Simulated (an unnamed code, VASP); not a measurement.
# BeGeSb2: VASP beside the unnamed code

```
Be Sb Ge
1.0
     4.17452    0.00000    0.00000
     0.00000    4.17452    0.00000
     0.00000    0.00000    5.83469
Be Sb Ge
1 2 1
Cartesian
  0.0000 0.0000 0.0000
  0.0000 2.0873 1.2804
  2.0873 0.0000 4.5543
  2.0873 2.0873 2.9173
```

Alike in both runs: task single point; functional r2SCAN; k mesh 4 × 4 × 4; no spin polarisation.

```csv
,VASP,unnamed code
version,VASP 6.6.1,unnamed code
potentials or method,"VASP PAW PBE potentials, release 64 (Be, Sb, Ge_d)",plane waves
plane-wave cutoff (eV),520,500
occupations,"methfessel-paxton of order 1, width 0.05 eV","cold, width 0.05 eV"
valence electrons in the cell,26,46
```

The unnamed code gave:

```
pressure (GPa)                     : 0.0
rms of the force components (eV/Å) : 0.017
```

**Question.** What did VASP give for the same quantities?

**Answer.** Pressure (GPa): 0.3; rms of the force components (eV/Å): 0.021.

VASP's potentials were made for PBE, not for r2SCAN. VASP's potentials hold 26 valence electrons a cell and the unnamed code's 46, so a difference there can come from the potentials and not from the codes.

The k mesh is coarse, so the values compare programs but aren't converged. Spin-orbit coupling is off throughout.

Run times:

|  | VASP | unnamed code |
| --- | --- | --- |
| wall time | not given | 3.5 s |
| run on | 1 core | 4 threads |
| processor | Intel Xeon 8259CL | Arm Neoverse V1 |
| launch command | `mpirun -np 1 vasp_std > vasp.out` | `dft run input.yaml --threads 4 --pin off --max-ram 3686MiB --backend cpu --events-out ev --progress --plain --runs-dir out` |

Each time is that of a single run on a host shared with other jobs, which can slow it. A run may also have computed things that aren't shown. The unnamed code was a development build. These times show the scale of the cost.
